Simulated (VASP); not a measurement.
# Sb in VASP: further runs

The runs below take Sb through single point, with PBE.

Program: VASP 6.6.1. These are calculated values, not measurements. Logs are shortened: lines on timing, memory, paths and dates and some standing lists are left out, and cuts for length are marked.

### 1 The cell of the first run

The cell holds a slab with vacuum, 6 atoms: a = 3.388 Å, b = 3.388 Å, c = 27.979 Å, α = 90.00°, β = 90.00°, γ = 90.00°.

### 2 Single point, PBE

The input, INCAR:

```
SYSTEM = Sb
PREC = Accurate ; ENCUT = 520
EDIFF = 1E-6 ; ISMEAR = -1
SIGMA = 0.05 ; LREAL = .FALSE.
LASPH = .TRUE. ; NELM = 80
ALGO = Normal ; ISIF = 2
LWAVE = .FALSE. ; LCHARG = .FALSE.
LDIPOL = .TRUE. ; IDIPOL = 3
DIPOL = 0.5 0.5 0.500 ; GGA = PE
NBANDS = 24
```

The input, KPOINTS:

```
Automatic mesh
0
G
  10 10 1
  0 0 0
```

The input, POSCAR:

```
Sb
1.0
    3.3880510205      0.0000000000      0.0000000000
    0.0000000000      3.3880510205      0.0000000000
    0.0000000000      0.0000000000     27.9786000000
Sb
6
Direct
    0.2500000000      0.2500000000      0.2859333695
    0.7500000000      0.7500000000      0.3715600217
    0.2500000000      0.2500000000      0.4571866739
    0.7500000000      0.7500000000      0.5428133261
    0.2500000000      0.2500000000      0.6284399783
    0.7500000000      0.7500000000      0.7140666305
```

Potentials or basis: VASP PAW PBE potentials, release 64 (Sb).

Command:

```
> cat potpaw_PBE.64/Sb/POTCAR > POTCAR
> mpirun -np 1 vasp_std > vasp.out
```

OUTCAR:

```text
SYSTEM = Sb
   PREC = Accurate
   ENCUT = 520
   EDIFF = 1E-6
   ISMEAR = -1
   LREAL = .FALSE.
   LASPH = .TRUE.
   NELM = 80
   ISIF = 2
   GGA = PE

 ion  position               nearest neighbor table
   1  0.250  0.250  0.286-   2 3.39   2 3.39   2 3.39   2 3.39
   2  0.750  0.750  0.372-   1 3.39   3 3.39   1 3.39   3 3.39   1 3.39   3 3.39   1 3.39   3 3.39

   3  0.250  0.250  0.457-   2 3.39   2 3.39   2 3.39   2 3.39   4 3.39   4 3.39   4 3.39   4 3.39

   4  0.750  0.750  0.543-   5 3.39   5 3.39   5 3.39   5 3.39   3 3.39   3 3.39   3 3.39   3 3.39

   5  0.250  0.250  0.628-   4 3.39   6 3.39   4 3.39   6 3.39   4 3.39   6 3.39   4 3.39   6 3.39

   6  0.750  0.750  0.714-   5 3.39   5 3.39   5 3.39   5 3.39

  LATTYP: Found a simple tetragonal cell.
 ALAT       =     3.3880510205
 C/A-ratio  =     8.2580220400

  Lattice vectors:

 A1 = (   3.3880510205,   0.0000000000,   0.0000000000)
 A2 = (   0.0000000000,   3.3880510205,   0.0000000000)
 A3 = (   0.0000000000,   0.0000000000,  27.9786000000)

Analysis of symmetry for initial positions (statically):
=====================================================================
 Subroutine PRICEL returns:
 Original cell was already a primitive cell.

 Routine SETGRP: Setting up the symmetry group for a
 simple tetragonal supercell.

 Subroutine GETGRP returns: Found 16 space group operations
 (whereof  4 operations were pure point group operations)
 out of a pool of 16 trial point group operations.

The static configuration has the point symmetry C_2h.
 The point group associated with its full space group is D_4h.

Analysis of symmetry for dynamics (positions and initial velocities):
=====================================================================
 Subroutine PRICEL returns:
 Original cell was already a primitive cell.

 Routine SETGRP: Setting up the symmetry group for a
 simple tetragonal supercell.

 Subroutine GETGRP returns: Found 16 space group operations
 (whereof  4 operations were pure point group operations)
 out of a pool of 16 trial point group operations.

The dynamic configuration has the point symmetry C_2h.
 The point group associated with its full space group is D_4h.

 Subroutine INISYM returns: Found 16 space group operations
 (whereof  4 operations are pure point group operations),
 and found     1 'primitive' translations

----------------------------------------------------------------------------------------

                                     Primitive cell

  volume of cell :     321.1633

  direct lattice vectors                    reciprocal lattice vectors
     3.388051020  0.000000000  0.000000000     0.295154941  0.000000000  0.000000000
     0.000000000  3.388051020  0.000000000     0.000000000  0.295154941  0.000000000
     0.000000000  0.000000000 27.978600000     0.000000000  0.000000000  0.035741603

  length of vectors
     3.388051020  3.388051020 27.978600000     0.295154941  0.295154941  0.035741603

  position of ions in fractional coordinates (direct lattice)
     0.250000000  0.250000000  0.285933370
     0.750000000  0.750000000  0.371560022
     0.250000000  0.250000000  0.457186674
     0.750000000  0.750000000  0.542813326
     0.250000000  0.250000000  0.628439978
     0.750000000  0.750000000  0.714066630

  ion indices of the primitive-cell ions
   primitive index   ion index
                 1           1
                 2           2
                 3           3
                 4           4
                 5           5
                 6           6

----------------------------------------------------------------------------------------

 KPOINTS: Automatic mesh

Automatic generation of k-mesh.
 Grid dimensions read from file:
 generate k-points for:   10   10    1

 Generating k-lattice:

  Cartesian coordinates                     Fractional coordinates (reciprocal lattice)
     0.029515494  0.000000000  0.000000000     0.100000000  0.000000000  0.000000000
     0.000000000  0.029515494  0.000000000     0.000000000  0.100000000  0.000000000
     0.000000000  0.000000000  0.035741603     0.000000000  0.000000000  1.000000000

  Length of vectors
     0.029515494  0.029515494  0.035741603

  Shift w.r.t. Gamma in fractional coordinates (k-lattice)
     0.000000000  0.000000000  0.000000000

 Subroutine IBZKPT returns following result:
 ===========================================

 Found     21 irreducible k-points:

 Following reciprocal coordinates:
            Coordinates               Weight
  0.000000  0.000000  0.000000      1.000000
  0.100000  0.000000  0.000000      4.000000
  0.200000  0.000000  0.000000      4.000000
  0.300000  0.000000  0.000000      4.000000
  0.400000  0.000000  0.000000      4.000000
  0.500000  0.000000  0.000000      2.000000
[... 13 lines left out ...]
  0.500000  0.400000  0.000000      4.000000
  0.500000  0.500000  0.000000      1.000000
   k-points           NKPTS =     21   k-points in BZ     NKDIM =     21   number of bands    NBANDS=     24
   number of dos      NEDOS =    301   number of ions     NIONS =      6
   total plane-waves  NPLWV = 164640
   dimension x,y,z NGX =    28 NGY =   28 NGZ =  210
   dimension x,y,z NGXF=    56 NGYF=   56 NGZF=  420
   ions per type =               6
   NGX,Y,Z   is equivalent  to a cutoff of  13.74, 13.74, 12.48 a.u.
   NGXF,Y,Z  is equivalent  to a cutoff of  27.48, 27.48, 24.96 a.u.
 SYSTEM =  Sb
   PREC   = accura    normal or accurate (medium, high low for compatibility)
   ISTART =      0    job   : 0-new  1-cont  2-samecut
   ICHARG =      2    charge: 1-file 2-atom 10-const
   ISPIN  =      1    spin polarized calculation?
   LNONCOLLINEAR =      F non collinear calculations
   LSORBIT =      F    spin-orbit coupling
   LASPH  =      T    aspherical Exc in radial PAW
   ENCUT  =  520.0 eV  38.22 Ry    6.18 a.u.   6.30  6.30 52.02*2*pi/ulx,y,z
   NELM   =     80;   NELMIN=  2; NELMDL= -5     # of ELM steps
   EDIFF  = 0.1E-05   stopping-criterion for ELM
   LREAL  =      F    real-space projection
   EDIFFG = 0.1E-04   stopping-criterion for IOM
   NSW    =      0    number of steps for IOM
   IBRION =     -1    ionic relax: 0-MD 1-quasi-New 2-CG
   NFREE  =      0    steps in history (QN), initial steepest desc. (CG)
   ISIF   =      2    stress and relaxation
   ISYM   =      2    0-nonsym 1-usesym 2-fastsym
   POTIM  = 0.5000    time-step for ionic-motion
   TEBEG  =    0.0;   TEEND  =   0.0 temperature during run
   PSTRESS=    0.0 pullay stress
   NELECT =      30.0000    total number of electrons
   NUPDOWN=      -1.0000    fix difference up-down
   EMIN   =  10.00;   EMAX   =-10.00  energy-range for DOS
   EFERMI =   0.00;   METHOD = LEGACY
   ISMEAR =    -1;   SIGMA  =   0.05  broadening in eV -4-tet -1-fermi 0-gaus
   EFERMI_NEDOS =   21; number of points for ismear=-14 and -15
   IALGO  =     38    algorithm
   IMIX   =      4    mixing-type and parameters
     AMIX     =   0.40;   BMIX     =  1.00
     AMIX_MAG =   1.60;   BMIX_MAG =  1.00
  volume/ion in A,a.u.               =      53.53       361.22
  Fermi-wavevector in a.u.,A,eV,Ry     =   0.742802  1.403693  7.507088  0.551755
  Thomas-Fermi vector in A             =   1.837767
   LORBIT       =      0    0 simple, 1 ext, 2 COOP (PROOUT), +10 PAW based schemes
   GGA     = PE    functional components
[... 5 lines left out ...]
 non-spin polarized calculation
  energy-cutoff  :      520.00
  volume of cell :      321.16
 maximum number of plane-waves:      8696
 NGX is ok and might be reduce to    28

 dipolmoment           0.000000      0.000000     -0.000000 electrons x Angstroem

 number of electron      29.9999997 magnetization

 dipolmoment           0.000000      0.000000      0.000000 electrons x Angstroem

 Free energy of the ion-electron system (eV)
  ---------------------------------------------------
  ext. energy  EPLUGINS =         0.00000000
  ---------------------------------------------------
  free energy    TOTEN  =       -22.51926128 eV

  energy without entropy =      -22.48291454  energy(sigma->0) =      -22.50108791

 E-fermi :   2.1299     XC(G=0):  -5.7992

 val. band max:        2.1285851034   @ k =   0.1000   0.0000   0.0000
 cond. band min:       2.1353932315   @ k =   0.3000   0.3000   0.0000
 fundamental gap:      0.0068081282
 Fermi energy:         2.1298740681

 k-point     1 :       0.0000    0.0000    0.0000
  band No.  band energies     occupation
      1     -10.5008      2.00000
      2     -10.0084      2.00000
      3      -9.2065      2.00000
      4      -8.2007      2.00000
      5      -7.0496      2.00000
      6      -5.9501      2.00000
[... 16 lines left out ...]
     23       6.1471      0.00000
     24       6.4872      0.00000

 k-point     2 :       0.1000    0.0000    0.0000
  band No.  band energies     occupation
      1     -10.3721      2.00000
      2      -9.8817      2.00000
      3      -9.0841      2.00000
      4      -8.0867      2.00000
      5      -6.9541      2.00000
      6      -5.8903      2.00000
[... 16 lines left out ...]
     23       6.2627      0.00000
     24       6.4204      0.00000

 k-point     3 :       0.2000    0.0000    0.0000
  band No.  band energies     occupation
      1      -9.9883      2.00000
      2      -9.5051      2.00000
      3      -8.7229      2.00000
      4      -7.7572      2.00000
      5      -6.6959      2.00000
      6      -5.7717      2.00000
[... 16 lines left out ...]
     23       6.2827      0.00000
     24       6.6447      0.00000
[... 433 lines left out ...]
 k-point    20 :       0.5000    0.4000    0.0000
  band No.  band energies     occupation
      1      -5.7974      2.00000
      2      -5.7974      2.00000
      3      -5.6342      2.00000
      4      -5.6342      2.00000
      5      -5.2050      2.00000
      6      -5.2050      2.00000
[... 16 lines left out ...]
     23       2.8256      0.00000
     24       2.8256      0.00000

 k-point    21 :       0.5000    0.5000    0.0000
  band No.  band energies     occupation
      1      -5.4264      2.00000
      2      -5.4264      2.00000
      3      -5.3157      2.00000
      4      -5.3157      2.00000
      5      -4.9099      2.00000
      6      -4.9099      2.00000
[... 16 lines left out ...]
     23       2.6456      0.00007
     24       2.6456      0.00007

------------------------ aborting loop because EDIFF is reached ----------------------------------------

 vacuum level on the upper side and lower side of the slab       (xc-potential included)        -0.115        -0.115

  FORCE on cell =-STRESS in cart. coord.  units (eV):
  Direction    XX          YY          ZZ          XY          YZ          ZX
  --------------------------------------------------------------------------------------
  -------------------------------------------------------------------------------------
  Total       -2.5280695     -2.5280695     -1.0932079      0.0000000      0.0000000     -0.0000000
  in kB      -12.6117028    -12.6117028     -5.4536526      0.0000000      0.0000000     -0.0000000
  external PRESSURE =     -10.2256860 kB  Pullay stress =       0.0000000 kB

 VOLUME and BASIS-vectors are now :
 -----------------------------------------------------------------------------
  energy-cutoff  :      520.00
  volume of cell :      321.16
      direct lattice vectors                 reciprocal lattice vectors
     3.388051020  0.000000000  0.000000000     0.295154941  0.000000000  0.000000000
     0.000000000  3.388051020  0.000000000     0.000000000  0.295154941  0.000000000
     0.000000000  0.000000000 27.978600000     0.000000000  0.000000000  0.035741603

 POSITION                                       TOTAL-FORCE (eV/Angst)
 -----------------------------------------------------------------------------------
      0.84701      0.84701      8.00002        -0.000000     -0.000000      0.285462
      2.54104      2.54104     10.39573        -0.000000     -0.000000     -0.286481
      0.84701      0.84701     12.79144         0.000000      0.000000     -0.112260
      2.54104      2.54104     15.18716        -0.000000     -0.000000      0.112260
      0.84701      0.84701     17.58287        -0.000000      0.000000      0.286481
      2.54104      2.54104     19.97858         0.000000     -0.000000     -0.285462
 -----------------------------------------------------------------------------------
    total drift:                               -0.000000      0.000000      0.000000

  FREE ENERGIE OF THE ION-ELECTRON SYSTEM (eV)
  ---------------------------------------------------
  free  energy   TOTEN  =       -22.5192612811 eV

  energy  without entropy=      -22.4829145355  energy(sigma->0) =      -22.50108791

 vacuum level on the upper side and lower side of the slab         6.373         6.373
```

Run time: 2.1 min. Hardware: 1 thread of Intel Xeon 6975P-C (Granite Rapids), shared host; peak memory 0.48 GiB.

Results:

```
Free energy            : -22.5193 eV
Largest force          : 0.286 eV/Å
Band gap on the k mesh : zero (bands 15 and 16 overlap by 3.37 eV)
```

Forces in eV/Å, atoms in the order of the input:
```
Sb   0.000  0.000  0.285
Sb   0.000  0.000 -0.286
Sb   0.000  0.000 -0.112
Sb   0.000  0.000  0.112
Sb   0.000  0.000  0.286
Sb   0.000  0.000 -0.285
```

Caveat: spin-orbit coupling is left out, which moves the levels of the heavy elements.

### 3 Single point, PBE

The input, INCAR:

```
PREC = Accurate
ENCUT = 520
EDIFF = 1E-7
ISMEAR = -1
SIGMA = 0.05
LREAL = False
LASPH = True
NELM = 80
ALGO = Normal
ISIF = 2
LWAVE = False
LCHARG = True
LDIPOL = True
IDIPOL = 3
DIPOL = 0.5 0.5 0.500
GGA = PE
LELF = True
LVHAR = True
LVACPOTAV = True
NBANDS = 24
```

The input, KPOINTS:

```
regular mesh
0
Gamma
  10 10 1
```

POSCAR is that of step 2.

Potentials or basis: VASP PAW PBE potentials, release 64 (Sb).

Command:

```
> cat potpaw_PBE.64/Sb/POTCAR > POTCAR
> mpirun -np 1 vasp_std > vasp.out
```

Run time: 1.9 min. Hardware: 1 thread of Intel Xeon 6975P-C (Granite Rapids), shared host; peak memory 0.46 GiB.

The run converged. Its results:

```
Free energy            : -22.5193 eV
Largest force          : 0.286 eV/Å
Band gap on the k mesh : zero (bands 15 and 16 overlap by 3.37 eV)
```

Forces on the atoms (eV/Å):
```
Sb   0.000  0.000  0.285
Sb   0.000  0.000 -0.286
Sb   0.000  0.000 -0.112
Sb   0.000  0.000  0.112
Sb   0.000  0.000  0.286
Sb   0.000  0.000 -0.285
```

Levels at points of the mesh, in eV from the Fermi level:
| k point | band 10 | band 11 | band 12 | band 13 | band 14 | band 15 | band 16 | band 17 | band 18 | band 19 |
| --- | --- | --- | --- | --- | --- | --- | --- | --- | --- | --- |
| (0.00, 0.00, 0.00) | 0.52 | 0.52 | 0.86 | 1.04 | 1.04 | 1.86 | 1.86 | 2.54 | 2.86 | 2.86 |
| (0.50, 0.00, 0.00) | -4.30 | -3.03 | -3.03 | -0.74 | -0.74 | 0.90 | 0.90 | 2.58 | 2.58 | 3.30 |
| (0.50, 0.50, 0.00) | -4.13 | -3.28 | -3.28 | -2.23 | -2.23 | -1.19 | -1.19 | -1.08 | -1.08 | -0.43 |

Caveat: spin-orbit coupling is left out, which moves the levels of the heavy elements.
